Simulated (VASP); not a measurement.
Here is a VASP 6.6.1 calculation.

Contents of INCAR:

```
PREC = Accurate ; ENCUT = 520
EDIFF = 1E-6 ; ISMEAR = 0
SIGMA = 0.15 ; LREAL = F
LASPH = T ; NELM = 60
ALGO = Fast ; ISIF = 2
LWAVE = F ; LCHARG = F
NBANDS = 21
```

KPOINTS

```
Automatic mesh
0
Gamma
  16 16 12
```

File POSCAR:

```
W
1.0
    0.0000000000     -1.9862702900     -1.9862702900
    0.0000000000      1.9862702900     -1.9862702900
    3.9725405800      0.0000000000      0.0000000000
W
2
Direct
    0.5203396286      0.4796603714      0.4897294945
   -0.0203396286      0.0203396286      0.0102705055
```

Potentials or basis: VASP PAW LDA potentials, release 64 (W_sv).

The run is started by

```bash
$ cat potpaw_LDA.64/W_sv/POTCAR > POTCAR
$ mpirun -np 1 vasp_std > vasp.out
```

(1) Estimate the largest force.

(2) Estimate the band gap on the k mesh.

(3) What does it give for the pressure?

Answers

(1) 1.329 eV/Å.

(2) zero (bands 14 and 15 overlap by 3.95 eV).

(3) 4.4 GPa.

Caveat: the cell differs from its parent crystal (atoms displaced along several vibrational modes); the cell stands under pressure; spin-orbit coupling is left out, which moves the levels of the heavy elements; forces of over 1 eV/Å act on the atoms, so gaps and moduli don't describe the material at rest.

Time and hardware: the LDA single point behind this (2 atoms in its input) took 9.5 min on one MPI rank of Intel Xeon 8259CL. The host was shared with other jobs.
